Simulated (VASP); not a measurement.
# TaAl2 in VASP: further runs

Runs on TaAl2. Level: PBE. Tasks: single point, relaxation of cell and atoms.

Program: VASP 6.6.1. These are calculated values, not measurements. Logs are shortened: lines on timing, memory, paths and dates and some standing lists are left out, and cuts for length are marked.

**1. The cell of the first run**

Symmetry: P4/mmm, No. 123, tetragonal system. The conventional cell has a = 2.819 Å, b = 2.819 Å, c = 6.785 Å, α = 90.00°, β = 90.00°, γ = 90.00°. Within 3.7 Å of Ta (site symmetry 4/mmm) lie 4 Ta at 2.82 Å and 8 Al at 2.89 Å. Al (site symmetry 4mm) has 5 Al at 2.60 to 2.82 Å and 4 Ta at 2.89 Å within 3.4 Å.

**2. Single point, PBE**

INCAR reads:

```
PREC = Accurate
ENCUT = 520
EDIFF = 1E-7
ISMEAR = 0
SIGMA = 0.1
LREAL = F
LASPH = T
NELM = 80
ALGO = Normal
ISIF = 2
LWAVE = F
LCHARG = F
GGA = PE
NBANDS = 16
```

KPOINTS reads:

```
Automatic mesh
0
Gamma
  6 6 4
```

POSCAR reads:

```
TaAl2
1.0
    2.8185154503      0.0000000000      0.0000000000
    0.0000000000      2.8185154503      0.0000000000
    0.0000000000      0.0000000000      6.7845095125
Ta Al
1 2
Direct
    0.0000000000      0.0000000000      0.0000000000
    0.5000000000      0.5000000000      0.6919722602
    0.5000000000      0.5000000000      0.3080277398
```

Potentials or basis: VASP PAW PBE potentials, release 64 (Ta_pv, Al).

The run is started by

```sh
> cat potpaw_PBE.64/Ta_pv/POTCAR potpaw_PBE.64/Al/POTCAR > POTCAR
> mpirun -np 1 vasp_std > vasp.out
```

OUTCAR:

```text
PREC = Accurate
   ENCUT = 520
   EDIFF = 1E-7
   ISMEAR = 0
   LREAL = F
   LASPH = T
   NELM = 80
   ISIF = 2
   GGA = PE

 ion  position               nearest neighbor table
   1  0.000  0.000  0.000-   2 2.89   3 2.89   2 2.89   3 2.89   2 2.89   3 2.89   2 2.89   3 2.89

   2  0.500  0.500  0.692-   3 2.60   1 2.89   1 2.89   1 2.89   1 2.89
   3  0.500  0.500  0.308-   2 2.60   1 2.89   1 2.89   1 2.89   1 2.89

  LATTYP: Found a simple tetragonal cell.
 ALAT       =     2.8185154503
 C/A-ratio  =     2.4071216327

  Lattice vectors:

 A1 = (   2.8185154503,   0.0000000000,   0.0000000000)
 A2 = (   0.0000000000,   2.8185154503,   0.0000000000)
 A3 = (   0.0000000000,   0.0000000000,   6.7845095125)

Analysis of symmetry for initial positions (statically):
=====================================================================
 Subroutine PRICEL returns:
 Original cell was already a primitive cell.

 Routine SETGRP: Setting up the symmetry group for a
 simple tetragonal supercell.

 Subroutine GETGRP returns: Found 16 space group operations
 (whereof 16 operations were pure point group operations)
 out of a pool of 16 trial point group operations.

The static configuration has the point symmetry D_4h.

Analysis of symmetry for dynamics (positions and initial velocities):
=====================================================================
 Subroutine PRICEL returns:
 Original cell was already a primitive cell.

 Routine SETGRP: Setting up the symmetry group for a
 simple tetragonal supercell.

 Subroutine GETGRP returns: Found 16 space group operations
 (whereof 16 operations were pure point group operations)
 out of a pool of 16 trial point group operations.

The dynamic configuration has the point symmetry D_4h.

 Subroutine INISYM returns: Found 16 space group operations
 (whereof 16 operations are pure point group operations),
 and found     1 'primitive' translations

----------------------------------------------------------------------------------------

                                     Primitive cell

  volume of cell :      53.8963

  direct lattice vectors                    reciprocal lattice vectors
     2.818515450  0.000000000  0.000000000     0.354796707  0.000000000  0.000000000
     0.000000000  2.818515450  0.000000000     0.000000000  0.354796707  0.000000000
     0.000000000  0.000000000  6.784509512     0.000000000  0.000000000  0.147394590

  length of vectors
     2.818515450  2.818515450  6.784509512     0.354796707  0.354796707  0.147394590

  position of ions in fractional coordinates (direct lattice)
     0.000000000  0.000000000  0.000000000
     0.500000000  0.500000000  0.691972260
     0.500000000  0.500000000  0.308027740

  ion indices of the primitive-cell ions
   primitive index   ion index
                 1           1
                 2           2
                 3           3

----------------------------------------------------------------------------------------

 KPOINTS: Automatic mesh

Automatic generation of k-mesh.
 Grid dimensions read from file:
 generate k-points for:    6    6    4

 Generating k-lattice:

  Cartesian coordinates                     Fractional coordinates (reciprocal lattice)
     0.059132784  0.000000000  0.000000000     0.166666667  0.000000000  0.000000000
     0.000000000  0.059132784  0.000000000     0.000000000  0.166666667  0.000000000
     0.000000000  0.000000000  0.036848648     0.000000000  0.000000000  0.250000000

  Length of vectors
     0.059132784  0.059132784  0.036848648

  Shift w.r.t. Gamma in fractional coordinates (k-lattice)
     0.000000000  0.000000000  0.000000000

 Subroutine IBZKPT returns following result:
 ===========================================

 Found     30 irreducible k-points:

 Following reciprocal coordinates:
            Coordinates               Weight
  0.000000  0.000000  0.000000      1.000000
  0.166667  0.000000  0.000000      4.000000
  0.333333  0.000000  0.000000      4.000000
  0.500000  0.000000  0.000000      2.000000
  0.166667  0.166667  0.000000      4.000000
  0.333333  0.166667  0.000000      8.000000
[... 16 lines left out ...]
  0.333333  0.000000  0.500000      4.000000
  0.500000  0.000000  0.500000      2.000000
 [... further k-points ...]
   k-points           NKPTS =     30   k-points in BZ     NKDIM =     30   number of bands    NBANDS=     16
   number of dos      NEDOS =    301   number of ions     NIONS =      3
   total plane-waves  NPLWV =  28800
   dimension x,y,z NGX =    24 NGY =   24 NGZ =   50
   dimension x,y,z NGXF=    48 NGYF=   48 NGZF=  100
   ions per type =               1   2
   NGX,Y,Z   is equivalent  to a cutoff of  14.16, 14.16, 12.25 a.u.
   NGXF,Y,Z  is equivalent  to a cutoff of  28.31, 28.31, 24.50 a.u.
 SYSTEM =  unknown system
   PREC   = accura    normal or accurate (medium, high low for compatibility)
   ISTART =      0    job   : 0-new  1-cont  2-samecut
   ICHARG =      2    charge: 1-file 2-atom 10-const
   ISPIN  =      1    spin polarized calculation?
   LNONCOLLINEAR =      F non collinear calculations
   LSORBIT =      F    spin-orbit coupling
   LASPH  =      T    aspherical Exc in radial PAW
   ENCUT  =  520.0 eV  38.22 Ry    6.18 a.u.   5.24  5.24 12.61*2*pi/ulx,y,z
   NELM   =     80;   NELMIN=  2; NELMDL= -5     # of ELM steps
   EDIFF  = 0.1E-06   stopping-criterion for ELM
   LREAL  =      F    real-space projection
   EDIFFG = 0.1E-05   stopping-criterion for IOM
   NSW    =      0    number of steps for IOM
   IBRION =     -1    ionic relax: 0-MD 1-quasi-New 2-CG
   NFREE  =      0    steps in history (QN), initial steepest desc. (CG)
   ISIF   =      2    stress and relaxation
   ISYM   =      2    0-nonsym 1-usesym 2-fastsym
   POTIM  = 0.5000    time-step for ionic-motion
   TEBEG  =    0.0;   TEEND  =   0.0 temperature during run
   PSTRESS=    0.0 pullay stress
   NELECT =      17.0000    total number of electrons
   NUPDOWN=      -1.0000    fix difference up-down
   EMIN   =  10.00;   EMAX   =-10.00  energy-range for DOS
   EFERMI =   0.00;   METHOD = LEGACY
   ISMEAR =     0;   SIGMA  =   0.10  broadening in eV -4-tet -1-fermi 0-gaus
   EFERMI_NEDOS =   21; number of points for ismear=-14 and -15
   IALGO  =     38    algorithm
   IMIX   =      4    mixing-type and parameters
     AMIX     =   0.40;   BMIX     =  1.00
     AMIX_MAG =   1.60;   BMIX_MAG =  1.00
  volume/ion in A,a.u.               =      17.97       121.24
  Fermi-wavevector in a.u.,A,eV,Ry     =   1.114392  2.105896 16.896665  1.241870
  Thomas-Fermi vector in A             =   2.250987
   LORBIT       =      0    0 simple, 1 ext, 2 COOP (PROOUT), +10 PAW based schemes
   GGA     = PE    functional components
   LHFCALC =     F    Hartree Fock is set to
   AEXX    =    0.0000 exact exchange contribution
   IVDW    =     0    specifies the selected vdW correction
   LEPSILON=     F    determine dielectric tensor
   LRPA    =     F    only Hartree local field effects (RPA)
 non-spin polarized calculation
 Gauss-broadening in eV      SIGMA  =   0.10
  energy-cutoff  :      520.00
  volume of cell :       53.90
 maximum number of plane-waves:      1496
 NGX is ok and might be reduce to    24
   NGX = 11   NGY = 11   NGZ = 25

 number of electron      17.0000003 magnetization

 Free energy of the ion-electron system (eV)
  ---------------------------------------------------
  ext. energy  EPLUGINS =         0.00000000
  ---------------------------------------------------
  free energy    TOTEN  =       -19.80181852 eV

  energy without entropy =      -19.79517824  energy(sigma->0) =      -19.79849838

 E-fermi :   6.2881     XC(G=0): -10.7409

 val. band max:        6.2854201852   @ k =   0.3333   0.3333   0.0000
 cond. band min:       6.3229161109   @ k =   0.5000   0.5000   0.2500
 fundamental gap:      0.0374959258
 Fermi energy:         6.2880852115

 k-point     1 :       0.0000    0.0000    0.0000
  band No.  band energies     occupation
      1     -27.8527      2.00000
      2     -27.2363      2.00000
      3     -27.2363      2.00000
      4      -3.2734      2.00000
      5      -0.1565      2.00000
      6       0.5411      2.00000
[... 8 lines left out ...]
     15      14.6531      0.00000
     16      14.6651      0.00000

 k-point     2 :       0.1667    0.0000    0.0000
  band No.  band energies     occupation
      1     -27.8244      2.00000
      2     -27.4790      2.00000
      3     -27.2155      2.00000
      4      -2.6877      2.00000
      5       0.1655      2.00000
      6       1.2165      2.00000
[... 8 lines left out ...]
     15      14.2920      0.00000
     16      15.2257      0.00000

 k-point     3 :       0.3333    0.0000    0.0000
  band No.  band energies     occupation
      1     -27.9402      2.00000
      2     -27.7671      2.00000
      3     -27.1737      2.00000
      4      -1.0632      2.00000
      5       0.9345      2.00000
      6       2.7493      2.00000
[... 8 lines left out ...]
     15      14.1379      0.00000
     16      14.9979      0.00000

 k-point     4 :       0.5000    0.0000    0.0000
  band No.  band energies     occupation
      1     -28.1600      2.00000
      2     -27.7382      2.00000
      3     -27.1526      2.00000
      4       1.3785      2.00000
      5       1.3967      2.00000
      6       1.4152      2.00000
[... 8 lines left out ...]
     15      14.7160      0.00000
     16      15.4209      0.00000
[... 324 lines left out ...]
 k-point    22 :       0.1667    0.0000    0.5000
  band No.  band energies     occupation
      1     -27.8244      2.00000
      2     -27.4790      2.00000
      3     -27.2155      2.00000
      4      -1.8086      2.00000
      5      -1.7957      2.00000
      6       3.3283      2.00000
[... 8 lines left out ...]
     15      14.8709      0.00000
     16      16.1895      0.00000

 k-point    23 :       0.3333    0.0000    0.5000
  band No.  band energies     occupation
      1     -27.9402      2.00000
      2     -27.7671      2.00000
      3     -27.1737      2.00000
      4      -0.5453      2.00000
      5      -0.1024      2.00000
      6       3.6602      2.00000
[... 8 lines left out ...]
     15      14.8376      0.00000
     16      15.6215      0.00000

 k-point    24 :       0.5000    0.0000    0.5000
  band No.  band energies     occupation
      1     -28.1600      2.00000
      2     -27.7382      2.00000
      3     -27.1526      2.00000
      4       0.6452      2.00000
      5       1.9289      2.00000
      6       2.8371      2.00000
[... 8 lines left out ...]
     15      13.7135      0.00000
     16      15.5635      0.00000

 [... further k-points ...]

------------------------ aborting loop because EDIFF is reached ----------------------------------------

  FORCE on cell =-STRESS in cart. coord.  units (eV):
  Direction    XX          YY          ZZ          XY          YZ          ZX
  --------------------------------------------------------------------------------------
  -------------------------------------------------------------------------------------
  Total       -0.0044747     -0.0044747      0.0025153      0.0000000      0.0000000     -0.0000000
  in kB       -0.1330185     -0.1330185      0.0747713      0.0000000      0.0000000     -0.0000000
  external PRESSURE =      -0.0637552 kB  Pullay stress =       0.0000000 kB

 VOLUME and BASIS-vectors are now :
 -----------------------------------------------------------------------------
  energy-cutoff  :      520.00
  volume of cell :       53.90
      direct lattice vectors                 reciprocal lattice vectors
     2.818515450  0.000000000  0.000000000     0.354796707  0.000000000  0.000000000
     0.000000000  2.818515450  0.000000000     0.000000000  0.354796707  0.000000000
     0.000000000  0.000000000  6.784509512     0.000000000  0.000000000  0.147394590

 POSITION                                       TOTAL-FORCE (eV/Angst)
 -----------------------------------------------------------------------------------
      0.00000      0.00000      0.00000         0.000000      0.000000      0.000000
      1.40926      1.40926      4.69469         0.000000      0.000000      0.008092
      1.40926      1.40926      2.08982         0.000000     -0.000000     -0.008092
 -----------------------------------------------------------------------------------
    total drift:                               -0.000000      0.000000      0.000000

  FREE ENERGIE OF THE ION-ELECTRON SYSTEM (eV)
  ---------------------------------------------------
  free  energy   TOTEN  =       -19.8018185203 eV

  energy  without entropy=      -19.7951782398  energy(sigma->0) =      -19.79849838
```

Run time: 26 s. Hardware: 1 thread of Intel Xeon Platinum 8259CL at 2.50GHz (Skylake/Cascade Lake), shared host; peak memory 0.18 GiB.

What came out:

```
Free energy   : -19.8018 eV
Pressure      : 0.0 GPa
Largest force : 0.008 eV/Å
```

Forces in eV/Å, atoms in the order of the input:
```
Ta   0.000  0.000  0.000
Al   0.000  0.000  0.008
Al   0.000  0.000 -0.008
```

Levels at points of the mesh, in eV from the Fermi level:
| k point | band 4 | band 5 | band 6 | band 7 | band 8 | band 9 | band 10 | band 11 | band 12 | band 13 |
| --- | --- | --- | --- | --- | --- | --- | --- | --- | --- | --- |
| (0.00, 0.00, 0.00) | -9.56 | -6.44 | -5.75 | -2.18 | -1.19 | 2.77 | 2.77 | 3.50 | 5.59 | 8.25 |
| (0.50, 0.00, 0.00) | -4.91 | -4.89 | -4.87 | -1.83 | -1.78 | -0.79 | 1.66 | 2.07 | 3.07 | 3.75 |
| (0.50, 0.50, 0.00) | -4.46 | -2.36 | -2.36 | -0.54 | -0.54 | -0.12 | 0.41 | 2.36 | 4.12 | 5.04 |
| (0.00, 0.00, 0.50) | -8.74 | -8.53 | -3.56 | -2.18 | -1.97 | 2.75 | 2.75 | 3.00 | 5.59 | 7.55 |
| (0.50, 0.00, 0.50) | -5.64 | -4.36 | -3.45 | -3.44 | -1.87 | -1.19 | 2.07 | 3.36 | 3.74 | 3.85 |
| (0.50, 0.50, 0.50) | -4.42 | -2.61 | -2.61 | -0.18 | 0.24 | 0.70 | 0.70 | 2.00 | 2.00 | 2.50 |

Caveat: the k points lie up to 0.37 Å⁻¹ apart; spin-orbit coupling is left out, which moves the levels of the heavy elements.

[end of part 1 of 3]
